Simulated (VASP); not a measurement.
# SnSe2 (P-3m1) in VASP: a series of runs

The runs below take SnSe2 through single point, with PBE-based global hybrid with 15 % exact exchange, HF.

Everything below comes from runs of VASP 6.6.1. Logs are shortened: lines on timing, memory, paths and dates and some standing lists are left out, and cuts for length are marked.

## 1. The cell of the first run

The structure is trigonal, space group P-3m1 (No. 164). The conventional cell has a = 3.825 Å, b = 3.825 Å, c = 6.227 Å, α = 90.00°, β = 90.00°, γ = 120.00°. Within 3.6 Å of Sn (site symmetry -3m) lie 6 Se at 2.71 Å. Within 3.6 Å of Se (site symmetry 3m) lie 3 Sn at 2.71 Å.

## 2. Single point, PBE-based global hybrid with 15 % exact exchange

The input, POSCAR:

```
SnSe2
1.0
    3.8251493285      0.0000000000      0.0000000000
   -1.9125746643      3.3126764918      0.0000000000
    0.0000000000      0.0000000000      6.2270790148
Sn Se
1 2
Direct
    0.0000000000      0.0000000000      0.0000000000
    0.3333333333      0.6666666667      0.2530782257
    0.6666666667      0.3333333333      0.7469217743
```

The input, INCAR.step1:

```
  ALGO = Normal
  EDIFF = 1E-5
  ENCUT = 520
  GGA = PE
  ISIF = 2
  ISMEAR = 0
  LASPH = T
  LCHARG = F
  LREAL = F
  LWAVE = T
  NBANDS = 20
  NELM = 80
  PREC = Accurate
  SIGMA = 0.01
```

The input, INCAR.step2:

```
  AEXX = 0.15
  ALGO = Normal
  EDIFF = 1E-6
  ENCUT = 520
  GGA = PE
  ISIF = 2
  ISMEAR = 0
  ISTART = 1
  LASPH = T
  LCHARG = F
  LHFCALC = T
  LREAL = F
  LWAVE = F
  NBANDS = 20
  NELM = 80
  PREC = Accurate
  PRECFOCK = Normal
  SIGMA = 0.01
```

The input, KPOINTS:

```
k-points
0
Gamma
  6 6 2
```

Potentials or basis: VASP PAW PBE potentials, release 64 (Sn_d, Se).

Run with:

```bash
cat potpaw_PBE.64/Sn_d/POTCAR potpaw_PBE.64/Se/POTCAR > POTCAR
cp INCAR.step1 INCAR
mpirun -np 1 vasp_std > vasp.out
cp INCAR.step2 INCAR
mpirun -np 1 vasp_std > vasp.out
```

OUTCAR:

```text
AEXX = 0.15
   EDIFF = 1E-6
   ENCUT = 520
   GGA = PE
   ISIF = 2
   ISMEAR = 0
   ISTART = 1
   LASPH = T
   LHFCALC = T
   LREAL = F
   NELM = 80
   PREC = Accurate
   PRECFOCK = Normal

 ion  position               nearest neighbor table
   1  0.000  0.000  0.000-   2 2.71   3 2.71   3 2.71   2 2.71   3 2.71   2 2.71
   2  0.333  0.667  0.253-   1 2.71   1 2.71   1 2.71
   3  0.667  0.333  0.747-   1 2.71   1 2.71   1 2.71

  LATTYP: Found a hexagonal cell.
 ALAT       =     3.8251493285
 C/A-ratio  =     1.6279309590

  Lattice vectors:

 A1 = (   3.8251493285,   0.0000000000,   0.0000000000)
 A2 = (  -1.9125746643,   3.3126764918,   0.0000000000)
 A3 = (   0.0000000000,   0.0000000000,   6.2270790148)

Analysis of symmetry for initial positions (statically):
=====================================================================
 Subroutine PRICEL returns:
 Original cell was already a primitive cell.

 Routine SETGRP: Setting up the symmetry group for a
 hexagonal supercell.

 Subroutine GETGRP returns: Found 12 space group operations
 (whereof 12 operations were pure point group operations)
 out of a pool of 24 trial point group operations.

The static configuration has the point symmetry D_3d.

Analysis of symmetry for dynamics (positions and initial velocities):
=====================================================================
 Subroutine PRICEL returns:
 Original cell was already a primitive cell.

 Routine SETGRP: Setting up the symmetry group for a
 hexagonal supercell.

 Subroutine GETGRP returns: Found 12 space group operations
 (whereof 12 operations were pure point group operations)
 out of a pool of 24 trial point group operations.

The dynamic configuration has the point symmetry D_3d.

 Subroutine INISYM returns: Found 12 space group operations
 (whereof 12 operations are pure point group operations),
 and found     1 'primitive' translations

----------------------------------------------------------------------------------------

                                     Primitive cell

  volume of cell :      78.9063

  direct lattice vectors                    reciprocal lattice vectors
     3.825149328  0.000000000  0.000000000     0.261427702  0.150935354  0.000000000
    -1.912574664  3.312676492  0.000000000     0.000000000  0.301870709  0.000000000
     0.000000000  0.000000000  6.227079015     0.000000000  0.000000000  0.160588937

  length of vectors
     3.825149328  3.825149329  6.227079015     0.301870709  0.301870709  0.160588937

  position of ions in fractional coordinates (direct lattice)
     0.000000000  0.000000000  0.000000000
     0.333333333  0.666666667  0.253078226
     0.666666667  0.333333333  0.746921774

  ion indices of the primitive-cell ions
   primitive index   ion index
                 1           1
                 2           2
                 3           3

----------------------------------------------------------------------------------------

 KPOINTS: k-points

Automatic generation of k-mesh.
 Grid dimensions read from file:
 generate k-points for:    6    6    2

 Generating k-lattice:

  Cartesian coordinates                     Fractional coordinates (reciprocal lattice)
     0.043571284  0.025155892  0.000000000     0.166666667 -0.000000000  0.000000000
     0.000000000  0.050311785  0.000000000     0.000000000  0.166666667  0.000000000
     0.000000000  0.000000000  0.080294469     0.000000000  0.000000000  0.500000000

  Length of vectors
     0.050311785  0.050311785  0.080294469

  Shift w.r.t. Gamma in fractional coordinates (k-lattice)
     0.000000000  0.000000000  0.000000000

 Subroutine IBZKPT returns following result:
 ===========================================

 Found     14 irreducible k-points:

 Following reciprocal coordinates:
            Coordinates               Weight
  0.000000  0.000000  0.000000      1.000000
  0.166667  0.000000  0.000000      6.000000
  0.333333  0.000000  0.000000      6.000000
  0.500000 -0.000000  0.000000      3.000000
  0.166667  0.166667  0.000000      6.000000
  0.333333  0.166667  0.000000     12.000000
  0.333333  0.333333  0.000000      2.000000
  0.000000  0.000000  0.500000      1.000000
  0.166667  0.000000  0.500000      6.000000
  0.333333  0.000000  0.500000      6.000000
  0.500000 -0.000000  0.500000      3.000000
  0.166667  0.166667  0.500000      6.000000
  0.333333  0.166667  0.500000     12.000000
  0.333333  0.333333  0.500000      2.000000
   k-points           NKPTS =     14   k-points in BZ     NKDIM =     72   number of bands    NBANDS=     20
   number of dos      NEDOS =    301   number of ions     NIONS =      3
   total plane-waves  NPLWV =  37632
   dimension x,y,z NGX =    28 NGY =   28 NGZ =   48
   dimension x,y,z NGXF=    56 NGYF=   56 NGZF=   96
   ions per type =               1   2
   NGX,Y,Z   is equivalent  to a cutoff of  12.17, 12.17, 12.81 a.u.
   NGXF,Y,Z  is equivalent  to a cutoff of  24.34, 24.34, 25.63 a.u.
 SYSTEM =  unknown system
   PREC   = accura    normal or accurate (medium, high low for compatibility)
   ISTART =      1    job   : 0-new  1-cont  2-samecut
   ICHARG =      0    charge: 1-file 2-atom 10-const
   ISPIN  =      1    spin polarized calculation?
   LNONCOLLINEAR =      F non collinear calculations
   LSORBIT =      F    spin-orbit coupling
   LASPH  =      T    aspherical Exc in radial PAW
   ENCUT  =  520.0 eV  38.22 Ry    6.18 a.u.   7.11  7.11 11.58*2*pi/ulx,y,z
   NELM   =     80;   NELMIN=  2; NELMDL=  0     # of ELM steps
   EDIFF  = 0.1E-05   stopping-criterion for ELM
   LREAL  =      F    real-space projection
   EDIFFG = 0.1E-04   stopping-criterion for IOM
   NSW    =      0    number of steps for IOM
   IBRION =     -1    ionic relax: 0-MD 1-quasi-New 2-CG
   NFREE  =      0    steps in history (QN), initial steepest desc. (CG)
   ISIF   =      2    stress and relaxation
   ISYM   =      3    0-nonsym 1-usesym 2-fastsym
   POTIM  = 0.5000    time-step for ionic-motion
   TEBEG  =    0.0;   TEEND  =   0.0 temperature during run
   PSTRESS=    0.0 pullay stress
   NELECT =      26.0000    total number of electrons
   NUPDOWN=      -1.0000    fix difference up-down
   EMIN   =  10.00;   EMAX   =-10.00  energy-range for DOS
   EFERMI =   0.00;   METHOD = LEGACY
   ISMEAR =     0;   SIGMA  =   0.01  broadening in eV -4-tet -1-fermi 0-gaus
   EFERMI_NEDOS =   21; number of points for ismear=-14 and -15
   IALGO  =     38    algorithm
   IMIX   =      1    mixing-type and parameters
     AMIX     =   0.40;   BMIX     =  1.00
     AMIX_MAG =   1.60;   BMIX_MAG =  1.00
  volume/ion in A,a.u.               =      26.30       177.50
  Fermi-wavevector in a.u.,A,eV,Ry     =   1.130738  2.136785 17.395982  1.278569
  Thomas-Fermi vector in A             =   2.267435
   LORBIT       =      0    0 simple, 1 ext, 2 COOP (PROOUT), +10 PAW based schemes
   GGA     = PE    functional components
   LHFCALC =     T    Hartree Fock is set to
   PRECFOCK=normal    Normal, Fast or Accurate (Low or Medium for compatibility)
   ENCUT4O =  -1.0   cutoff for four orbital integrals eV
   NKREDX  =     1    reduce k-point grid by
   NKREDY  =     1    reduce k-point grid by
   NKREDZ  =     1    reduce k-point grid by
   AEXX    =    0.1500 exact exchange contribution
   HFSCREEN=    0.0000 screening length (either q_TF or 0.3 A-1)
   HFSCREENC=   0.0000 screening length for correlation (either q_TF or 0.3 A-1)
   ENCUTFOCK=  -1.0 apply spherical cutoff to Coloumb kernel
   IVDW    =     0    specifies the selected vdW correction
   LEPSILON=     F    determine dielectric tensor
   LRPA    =     F    only Hartree local field effects (RPA)
 non-spin polarized calculation
 Gauss-broadening in eV      SIGMA  =   0.01
  energy-cutoff  :      520.00
  volume of cell :       78.91
 maximum number of plane-waves:      2142
  NGX = 24; NGY = 24; NGZ = 36

 number of electron      26.0000000 magnetization

 Free energy of the ion-electron system (eV)
  ---------------------------------------------------
  ext. energy  EPLUGINS =         0.00000000
  ---------------------------------------------------
  free energy    TOTEN  =       -14.35734579 eV

  energy without entropy =      -14.35734579  energy(sigma->0) =      -14.35734579

 E-fermi :   3.4362     XC(G=0):  -8.1981

 val. band max:        3.3715044969   @ k =   0.1667   0.0000   0.0000
 cond. band min:       4.9267120417   @ k =   0.5000  -0.0000   0.5000
 fundamental gap:      1.5552075448
 Fermi energy:         3.4362079336

 k-point     1 :       0.0000    0.0000    0.0000
  band No.  band energies     occupation
      1     -19.1007      2.00000
      2     -19.1007      2.00000
      3     -19.0560      2.00000
      4     -19.0445      2.00000
      5     -19.0445      2.00000
      6     -11.2036      2.00000
[... 12 lines left out ...]
     19      13.4343      0.00000
     20      13.4343      0.00000

 k-point     2 :       0.1667    0.0000    0.0000
  band No.  band energies     occupation
      1     -19.1135      2.00000
      2     -19.0931      2.00000
      3     -19.0521      2.00000
      4     -19.0463      2.00000
      5     -19.0419      2.00000
      6     -10.9214      2.00000
[... 12 lines left out ...]
     19      12.6675      0.00000
     20      13.7258      0.00000

 k-point     3 :       0.3333    0.0000    0.0000
  band No.  band energies     occupation
      1     -19.1418      2.00000
      2     -19.0842      2.00000
      3     -19.0611      2.00000
      4     -19.0303      2.00000
      5     -19.0301      2.00000
      6     -10.1713      2.00000
[... 12 lines left out ...]
     19      13.4744      0.00000
     20      14.2363      0.00000

 k-point     4 :       0.5000   -0.0000    0.0000
  band No.  band energies     occupation
      1     -19.1564      2.00000
      2     -19.0826      2.00000
      3     -19.0656      2.00000
      4     -19.0218      2.00000
      5     -19.0212      2.00000
      6      -9.5272      2.00000
[... 199 lines left out ...]
 k-point    13 :       0.3333    0.1667    0.5000
  band No.  band energies     occupation
      1     -19.1426      2.00000
      2     -19.0943      2.00000
      3     -19.0572      2.00000
      4     -19.0325      2.00000
      5     -19.0215      2.00000
      6      -9.4859      2.00000
[... 12 lines left out ...]
     19      12.8052      0.00000
     20      14.2260      0.00000

 k-point    14 :       0.3333    0.3333    0.5000
  band No.  band energies     occupation
      1     -19.1206      2.00000
      2     -19.1206      2.00000
      3     -19.0412      2.00000
      4     -19.0412      2.00000
      5     -19.0252      2.00000
      6      -9.0593      2.00000
[... 12 lines left out ...]
     19      13.6036      0.00000
     20      13.6175      0.00000

------------------------ aborting loop because EDIFF is reached ----------------------------------------

  FORCE on cell =-STRESS in cart. coord.  units (eV):
  Direction    XX          YY          ZZ          XY          YZ          ZX
  --------------------------------------------------------------------------------------
  -------------------------------------------------------------------------------------
  Total        0.5267285      0.5267285      0.4597736     -0.0000000      0.0000000     -0.0000000
  in kB       10.6951184     10.6951184      9.3356124     -0.0000000      0.0000000     -0.0000000
  external PRESSURE =      10.2419498 kB  Pullay stress =       0.0000000 kB

 VOLUME and BASIS-vectors are now :
 -----------------------------------------------------------------------------
  energy-cutoff  :      520.00
  volume of cell :       78.91
      direct lattice vectors                 reciprocal lattice vectors
     3.825149328  0.000000000  0.000000000     0.261427702  0.150935354  0.000000000
    -1.912574664  3.312676492  0.000000000     0.000000000  0.301870709  0.000000000
     0.000000000  0.000000000  6.227079015     0.000000000  0.000000000  0.160588937

 POSITION                                       TOTAL-FORCE (eV/Angst)
 -----------------------------------------------------------------------------------
      0.00000      0.00000      0.00000        -0.000000      0.000000      0.000000
     -0.00000      2.20845      1.57594        -0.000000      0.000000     -0.039257
      1.91257      1.10423      4.65114         0.000000      0.000000      0.039257
 -----------------------------------------------------------------------------------
    total drift:                                0.000000      0.000000      0.000000

  FREE ENERGIE OF THE ION-ELECTRON SYSTEM (eV)
  ---------------------------------------------------
  free  energy   TOTEN  =       -14.3573457933 eV

  energy  without entropy=      -14.3573457933  energy(sigma->0) =      -14.35734579
```

Run time: 22 min. Hardware: 1 thread of Intel Xeon 6975P-C (Granite Rapids), shared host; peak memory 0.22 GiB.

What came out:

| Property | Result |
| --- | --- |
| Free energy | -14.3573 eV |
| Pressure | 1.0 GPa |
| Largest force | 0.039 eV/Å |
| Band gap on the k mesh | 1.56 eV (least direct gap 1.99 eV) |

Forces in eV/Å, atoms in the order of the input:
```
Sn   0.000  0.000  0.000
Se   0.000  0.000 -0.039
Se   0.000  0.000  0.039
```

Levels at points of the mesh, in eV from the valence-band top:
| k point | band 10 | band 11 | band 12 | band 13 | band 14 | band 15 | band 16 | band 17 |
| --- | --- | --- | --- | --- | --- | --- | --- | --- |
| (0.00, 0.00, 0.00) | -0.56 | -0.26 | -0.26 | -0.12 | 1.87 | 3.99 | 5.67 | 5.67 |
| (0.50, 0.00, 0.00) | -3.05 | -2.58 | -1.26 | -0.24 | 1.96 | 4.71 | 6.33 | 6.38 |
| (0.00, 0.00, 0.50) | -0.67 | -0.67 | -0.09 | -0.09 | 3.35 | 3.91 | 5.39 | 5.39 |
| (0.50, 0.00, 0.50) | -2.39 | -2.08 | -0.85 | -0.66 | 1.56 | 5.13 | 5.72 | 6.76 |

Caveat: the k points lie up to 0.50 Å⁻¹ apart; the PAW data sets were made with another functional, which shifts forces and pressure a little; spin-orbit coupling is left out, which moves the levels of the heavy elements. A k mesh can miss the band edges.

## 3. Single point, HF

POSCAR is that of step 2.

The input, INCAR.step1:

```
ALGO = Normal ; EDIFF = 1E-5
ENCUT = 520 ; GGA = PE
ISIF = 2 ; ISMEAR = 0
LASPH = T ; LCHARG = F
LREAL = F ; LWAVE = T
NBANDS = 20 ; NELM = 100
PREC = Accurate ; SIGMA = 0.01
```

The input, INCAR.step2:

```
AEXX = 1.0 ; AGGAC = 0.0
ALDAC = 0.0 ; ALGO = Normal
EDIFF = 1E-6 ; ENCUT = 520
GGA = PE ; ISIF = 2
ISMEAR = 0 ; ISTART = 1
LASPH = T ; LCHARG = F
LHFCALC = T ; LREAL = F
LWAVE = F ; NBANDS = 20
NELM = 100 ; PREC = Accurate
PRECFOCK = Normal ; SIGMA = 0.01
```

KPOINTS is that of step 2.

Potentials or basis: VASP PAW PBE potentials, release 64 (Sn_d, Se).

Run with:

```bash
cat potpaw_PBE.64/Sn_d/POTCAR potpaw_PBE.64/Se/POTCAR > POTCAR
cp INCAR.step1 INCAR
mpirun -np 1 vasp_std > vasp.out
cp INCAR.step2 INCAR
mpirun -np 1 vasp_std > vasp.out
```

It took 44 min on 1 thread of Intel Xeon 6975P-C (Granite Rapids), shared host; peak memory 0.22 GiB.

Results (log left out):

* Free energy: -25.9876 eV
* Pressure: 0.3 GPa
* Largest force: 0.947 eV/Å
* Band gap on the k mesh: 6.81 eV (least direct gap 7.45 eV)

Forces in eV/Å, atoms in the order of the input:
```
Sn   0.000  0.000  0.000
Se   0.000  0.000 -0.947
Se   0.000  0.000  0.947
```

Stress tensor (GPa, compression positive):
```
 1.12  0.00  0.00
 0.00  1.12  0.00
 0.00  0.00 -1.45
```

Levels at points of the mesh, in eV from the valence-band top:
```csv
k point,band 10,band 11,band 12,band 13,band 14,band 15,band 16,band 17
"(0.00, 0.00, 0.00)",-0.79,-0.37,-0.29,-0.29,7.51,9.80,11.76,11.76
"(0.50, 0.00, 0.00)",-4.01,-3.34,-1.53,-0.32,7.13,10.56,12.03,12.56
"(0.00, 0.00, 0.50)",-0.93,-0.93,-0.10,-0.10,9.10,9.77,11.37,11.37
"(0.50, 0.00, 0.50)",-3.09,-2.68,-1.22,-0.82,6.81,10.90,11.61,12.61
```

Caveat: the k points lie up to 0.50 Å⁻¹ apart; the PAW data sets were made with another functional, which shifts forces and pressure a little; spin-orbit coupling is left out, which moves the levels of the heavy elements. A k mesh can miss the band edges.
